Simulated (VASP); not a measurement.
# KNaF2 (R-3m) in VASP: further runs, part 2 of 3

VASP 6.6.1. Earlier steps stand in the parts before.

## (3) Relaxation of cell and atoms, PBE

This run uses another cell than the first one, of 17.51 Å³/atom.

Contents of INCAR:

```
PREC     = Accurate       # precision mode
ENCUT    = 600            # plane-wave cutoff, eV
EDIFF    = 1E-6           # SCF threshold, eV
ISMEAR   = 0              # smearing method
SIGMA    = 0.02           # smearing width, eV
LREAL    = False          # projectors in reciprocal space
LASPH    = True           # aspherical terms in the spheres
NELM     = 100            # most SCF steps
ALGO     = Normal         # electronic algorithm
ISIF     = 3              # what is computed and relaxed
LWAVE    = False          # write WAVECAR
LCHARG   = False          # write CHGCAR
GGA      = PE             # functional
IBRION   = 2              # ionic algorithm
NSW      = 100            # ionic steps
EDIFFG   = -0.005         # ionic threshold
```

Contents of KPOINTS:

```
regular mesh
0
Gamma
  9 9 9
```

Contents of POSCAR:

```
KNaF2
1.0
    1.8241649998      1.0531821537      6.0762547022
   -1.8241649998      1.0531821537      6.0762547022
    0.0000000000     -2.1063643074      6.0762547022
K Na F
1 1 2
Direct
    0.5000000000      0.5000000000      0.5000000000
    0.0000000000      0.0000000000      0.0000000000
    0.7404658000      0.7404658000      0.7404658000
    0.2595342000      0.2595342000      0.2595342000
```

Potentials or basis: VASP PAW PBE potentials, release 64 (K_sv, Na_pv, F).

Launch:

```
$ cat potpaw_PBE.64/K_sv/POTCAR potpaw_PBE.64/Na_pv/POTCAR potpaw_PBE.64/F/POTCAR > POTCAR
$ mpirun -np 1 vasp_std > vasp.out
```

OUTCAR:

```text
PREC = Accurate
   ENCUT = 600
   EDIFF = 1E-6
   ISMEAR = 0
   LREAL = False
   LASPH = True
   NELM = 100
   ISIF = 3
   GGA = PE
   IBRION = 2
   NSW = 100
   EDIFFG = -0.005

 ion  position               nearest neighbor table
   1  0.500  0.500  0.500-   4 2.70   4 2.70   3 2.70   3 2.70   4 2.70   3 2.70
   2  0.000  0.000  0.000-
   3  0.740  0.740  0.740-   1 2.70   1 2.70   1 2.70
   4  0.260  0.260  0.260-   1 2.70   1 2.70   1 2.70

  LATTYP: Found a trigonal (rhomboedric) cell.
 ALAT       =     6.4309907325
 COS(alpha) =     0.8390828006

  Lattice vectors:

 A1 = (   1.8241649998,   1.0531821537,   6.0762547022)
 A2 = (  -1.8241649998,   1.0531821537,   6.0762547022)
 A3 = (   0.0000000000,  -2.1063643074,   6.0762547022)

Analysis of symmetry for initial positions (statically):
=====================================================================
 Subroutine PRICEL returns:
 Original cell was already a primitive cell.

 Routine SETGRP: Setting up the symmetry group for a
 trigonal (rhombohedral) supercell.

 Subroutine GETGRP returns: Found 12 space group operations
 (whereof 12 operations were pure point group operations)
 out of a pool of 12 trial point group operations.

The static configuration has the point symmetry D_3d.

Analysis of symmetry for dynamics (positions and initial velocities):
=====================================================================
 Subroutine PRICEL returns:
 Original cell was already a primitive cell.

 Routine SETGRP: Setting up the symmetry group for a
 trigonal (rhombohedral) supercell.

 Subroutine GETGRP returns: Found 12 space group operations
 (whereof 12 operations were pure point group operations)
 out of a pool of 12 trial point group operations.

The dynamic configuration has the point symmetry D_3d.

 Subroutine INISYM returns: Found 12 space group operations
 (whereof 12 operations are pure point group operations),
 and found     1 'primitive' translations

----------------------------------------------------------------------------------------

                                     Primitive cell

  volume of cell :      70.0414

  direct lattice vectors                    reciprocal lattice vectors
     1.824165000  1.053182154  6.076254702     0.274098012  0.158250561  0.054858354
    -1.824165000  1.053182154  6.076254702    -0.274098012  0.158250561  0.054858354
     0.000000000 -2.106364307  6.076254702     0.000000000 -0.316501122  0.054858354

  length of vectors
     6.430990732  6.430990732  6.430990732     0.321220173  0.321220173  0.321220173

  position of ions in fractional coordinates (direct lattice)
     0.500000000  0.500000000  0.500000000
     0.000000000  0.000000000  0.000000000
     0.740465800  0.740465800  0.740465800
     0.259534200  0.259534200  0.259534200

  ion indices of the primitive-cell ions
   primitive index   ion index
                 1           1
                 2           2
                 3           3
                 4           4
[... 32 lines left out ...]
  0.333333  0.000000  0.000000      6.000000
  0.444444 -0.000000  0.000000      6.000000
  0.111111  0.111111  0.000000      6.000000
[... 16 lines left out ...]
 -0.333333  0.333333  0.000000      6.000000
  0.444444  0.444444  0.000000      6.000000
 [... further k-points ...]
   k-points           NKPTS =     85   k-points in BZ     NKDIM =     85   number of bands    NBANDS=     19
   number of dos      NEDOS =    301   number of ions     NIONS =      4
   total plane-waves  NPLWV = 157464
   dimension x,y,z NGX =    54 NGY =   54 NGZ =   54
   dimension x,y,z NGXF=   108 NGYF=  108 NGZF=  108
   ions per type =               1   1   2
   NGX,Y,Z   is equivalent  to a cutoff of  13.96, 13.96, 13.96 a.u.
   NGXF,Y,Z  is equivalent  to a cutoff of  27.92, 27.92, 27.92 a.u.
 SYSTEM =  unknown system
   PREC   = accura    normal or accurate (medium, high low for compatibility)
   ISTART =      0    job   : 0-new  1-cont  2-samecut
   ICHARG =      2    charge: 1-file 2-atom 10-const
   ISPIN  =      1    spin polarized calculation?
   LNONCOLLINEAR =      F non collinear calculations
   LSORBIT =      F    spin-orbit coupling
   LASPH  =      T    aspherical Exc in radial PAW
   ENCUT  =  600.0 eV  44.10 Ry    6.64 a.u.  12.84 12.84 12.84*2*pi/ulx,y,z
   NELM   =    100;   NELMIN=  2; NELMDL= -5     # of ELM steps
   EDIFF  = 0.1E-05   stopping-criterion for ELM
   LREAL  =      F    real-space projection
   EDIFFG = -.5E-02   stopping-criterion for IOM
   NSW    =    100    number of steps for IOM
   IBRION =      2    ionic relax: 0-MD 1-quasi-New 2-CG
   NFREE  =      1    steps in history (QN), initial steepest desc. (CG)
   ISIF   =      3    stress and relaxation
   ISYM   =      2    0-nonsym 1-usesym 2-fastsym
   POTIM  = 0.5000    time-step for ionic-motion
   TEBEG  =    0.0;   TEEND  =   0.0 temperature during run
   PSTRESS=    0.0 pullay stress
   NELECT =      30.0000    total number of electrons
   NUPDOWN=      -1.0000    fix difference up-down
   EMIN   =  10.00;   EMAX   =-10.00  energy-range for DOS
   EFERMI =   0.00;   METHOD = LEGACY
   ISMEAR =     0;   SIGMA  =   0.02  broadening in eV -4-tet -1-fermi 0-gaus
   EFERMI_NEDOS =   21; number of points for ismear=-14 and -15
   IALGO  =     38    algorithm
   IMIX   =      4    mixing-type and parameters
     AMIX     =   0.40;   BMIX     =  1.00
     AMIX_MAG =   1.60;   BMIX_MAG =  1.00
  volume/ion in A,a.u.               =      17.51       118.17
  Fermi-wavevector in a.u.,A,eV,Ry     =   1.234043  2.332003 20.719798  1.522862
  Thomas-Fermi vector in A             =   2.368749
   LORBIT       =      0    0 simple, 1 ext, 2 COOP (PROOUT), +10 PAW based schemes
   GGA     = PE    functional components
   LHFCALC =     F    Hartree Fock is set to
   AEXX    =    0.0000 exact exchange contribution
   IVDW    =     0    specifies the selected vdW correction
   LEPSILON=     F    determine dielectric tensor
   LRPA    =     F    only Hartree local field effects (RPA)
 conjugate gradient relaxation of ions
 non-spin polarized calculation
 Gauss-broadening in eV      SIGMA  =   0.02
  energy-cutoff  :      600.00
  volume of cell :       70.04
 maximum number of plane-waves:      2373
 NGX is ok and might be reduce to    54
   NGX = 25   NGY = 25   NGZ = 25

--------------------------------------- Ionic step        1  -------------------------------------------

 number of electron      29.9999995 magnetization

 Free energy of the ion-electron system (eV)
  ---------------------------------------------------
  ext. energy  EPLUGINS =         0.00000000
  ---------------------------------------------------
  free energy    TOTEN  =       -16.69360233 eV

  energy without entropy =      -16.69360233  energy(sigma->0) =      -16.69360233

------------------------ aborting loop because EDIFF is reached ----------------------------------------

  FORCE on cell =-STRESS in cart. coord.  units (eV):
  Direction    XX          YY          ZZ          XY          YZ          ZX
  --------------------------------------------------------------------------------------
  -------------------------------------------------------------------------------------
  Total       -0.9547766     -0.9547766     -1.1110782     -0.0000000      0.0000000      0.0000000
  in kB      -21.8402452    -21.8402452    -25.4156017     -0.0000000      0.0000000      0.0000000
  external PRESSURE =     -23.0320307 kB  Pullay stress =       0.0000000 kB
[... 253 lines left out ...]
--------------------------------------- Ionic step        8  -------------------------------------------

 number of electron      29.9999998 magnetization

 Free energy of the ion-electron system (eV)
  ---------------------------------------------------
  ext. energy  EPLUGINS =         0.00000000
  ---------------------------------------------------
  free energy    TOTEN  =       -16.73421901 eV

  energy without entropy =      -16.73421901  energy(sigma->0) =      -16.73421901

 E-fermi :  -2.4208     XC(G=0):  -8.5969

 val. band max:       -2.5444788709   @ k =   0.0000   0.0000   0.0000
 cond. band min:       3.3953676792   @ k =   0.0000   0.0000   0.0000
 fundamental gap:      5.9398465501
 Fermi energy:        -2.4208446643

 k-point     1 :       0.0000    0.0000    0.0000
  band No.  band energies     occupation
      1     -28.8245      2.00000
      2     -22.1476      2.00000
      3     -21.8862      2.00000
      4     -21.8862      2.00000
      5     -21.4126      2.00000
      6     -21.1877      2.00000
[... 505 lines left out ...]
      6     -21.1592      2.00000
[... 11 lines left out ...]
     18       8.1501      0.00000
     19       8.8211      0.00000

 [... further k-points ...]

------------------------ aborting loop because EDIFF is reached ----------------------------------------

  FORCE on cell =-STRESS in cart. coord.  units (eV):
  Direction    XX          YY          ZZ          XY          YZ          ZX
  --------------------------------------------------------------------------------------
  -------------------------------------------------------------------------------------
  Total        0.0087369      0.0087369      0.0010306      0.0000000      0.0000000      0.0000000
  in kB        0.2160836      0.2160836      0.0254904      0.0000000      0.0000000      0.0000000
  external PRESSURE =       0.1525526 kB  Pullay stress =       0.0000000 kB
[... 19 lines left out ...]
  FREE ENERGIE OF THE ION-ELECTRON SYSTEM (eV)
  ---------------------------------------------------
  free  energy   TOTEN  =       -16.7342190147 eV

  energy  without entropy=      -16.7342190147  energy(sigma->0) =      -16.73421901

 reached required accuracy - stopping structural energy minimisation
```

Run time: 21 min. Hardware: 1 thread of AMD EPYC 9R45 (Zen 5), shared host; peak memory 0.49 GiB.

What came out:

```
Free energy                           : -16.7342 eV
Relaxed volume                        : 16.20 Å³/atom
Relaxed cell                          : a = 6.250 Å, b = 6.250 Å, c = 6.250 Å, α = 33.10°, β = 33.10°, γ = 33.10°
Space group after relaxing (to 0.1 Å) : R-3m (No. 166)
Energy gained by relaxing             : 10.2 meV/atom
Ionic steps                           : 8
Pressure after relaxing               : 0.0 GPa
Band gap on the k mesh                : 5.94 eV
```

Step by step:
```tsv
step	energy change (eV)	largest force (eV/Å)	pressure (GPa)	volume (Å³)
1	0.0000	0.0163	-2.30	70.04
2	-0.0288	0.0229	-1.30	67.52
3	-0.0396	0.0674	-0.10	65.11
4	-0.0396	0.0711	-0.03	64.93
5	-0.0396	0.0731	0.04	64.83
6	-0.0401	0.0522	0.07	64.78
7	-0.0406	0.0026	0.07	64.67
8	-0.0406	0.0007	0.02	64.78
```

Final structure:
```xyz
4
Lattice="1.7800 1.0277 5.9019 -1.7800 1.0277 5.9019 0.0000 -2.0554 5.9019" Properties=species:S:1:pos:R:3 pbc="T T T"
K     0.0000    0.0000    8.8529
Na    0.0000    0.0000    0.0000
F     0.0000    0.0000   13.0980
F     0.0000    0.0000    4.6078
```

A k mesh can miss the band edges.

## (4) Single point, PBE

This run uses another cell than the first one, of 17.51 Å³/atom.

Contents of INCAR:

```
SYSTEM = KNaF2
ALGO     = Normal         ! electronic algorithm
EDIFF    = 1E-7           ! SCF threshold, eV
ENCUT    = 520            ! plane-wave cutoff, eV
GGA      = PE             ! functional
ISIF     = 2              ! what is computed and relaxed
ISMEAR   = 0              ! smearing method
LASPH    = .TRUE.         ! aspherical terms in the spheres
LCHARG   = .TRUE.         ! write CHGCAR
LELF     = .TRUE.         ! ELF
LREAL    = .FALSE.        ! projectors in reciprocal space
LVHAR    = .TRUE.       
LWAVE    = .FALSE.        ! write WAVECAR
NBANDS   = 23             ! bands
NELM     = 100            ! most SCF steps
PREC     = Accurate       ! precision mode
SIGMA    = 0.1            ! smearing width, eV
```

Contents of KPOINTS:

```
k-points
0
G
  6 6 6
  0 0 0
```

POSCAR is that of step 3.

Launch:

```
$ cat potpaw_PBE.64/K_sv/POTCAR potpaw_PBE.64/Na_pv/POTCAR potpaw_PBE.64/F/POTCAR > POTCAR
$ mpirun -np 1 vasp_std > vasp.out
```

It took 87 s on 1 thread of AMD EPYC 9R45 (Zen 5), shared host; peak memory 0.3 GiB.

The run converged. Its results:

| Property | Result |
| --- | --- |
| Free energy | -16.6903 eV |
| Pressure | -2.3 GPa |
| Largest force | 0.016 eV/Å |
| Band gap on the k mesh | 5.58 eV |

Forces in eV/Å, atoms in the order of the input:
```
K    0.000  0.000  0.000
Na   0.000  0.000  0.000
F    0.000  0.000  0.016
F    0.000  0.000 -0.016
```

Stress tensor (GPa, compression positive):
```
-2.14  0.00  0.00
 0.00 -2.14  0.00
 0.00  0.00 -2.49
```

Levels at points of the mesh, in eV from the valence-band top:
| k point | band 12 | band 13 | band 14 | band 15 | band 16 | band 17 | band 18 | band 19 |
| --- | --- | --- | --- | --- | --- | --- | --- | --- |
| (0.00, 0.00, 0.00) | -0.25 | -0.02 | -0.02 | 0.00 | 5.58 | 8.86 | 9.80 | 11.07 |
| (0.50, 0.00, 0.00) | -0.44 | -0.36 | -0.14 | -0.12 | 8.46 | 9.55 | 10.01 | 11.28 |
| (0.50, 0.50, 0.00) | -0.29 | -0.24 | -0.23 | -0.19 | 8.37 | 10.00 | 10.23 | 10.87 |
| (0.50, 0.50, 0.50) | -0.14 | -0.14 | -0.13 | -0.13 | 6.99 | 7.14 | 9.59 | 11.11 |

A k mesh can miss the band edges.

(Part 2 of 3 ends here.)
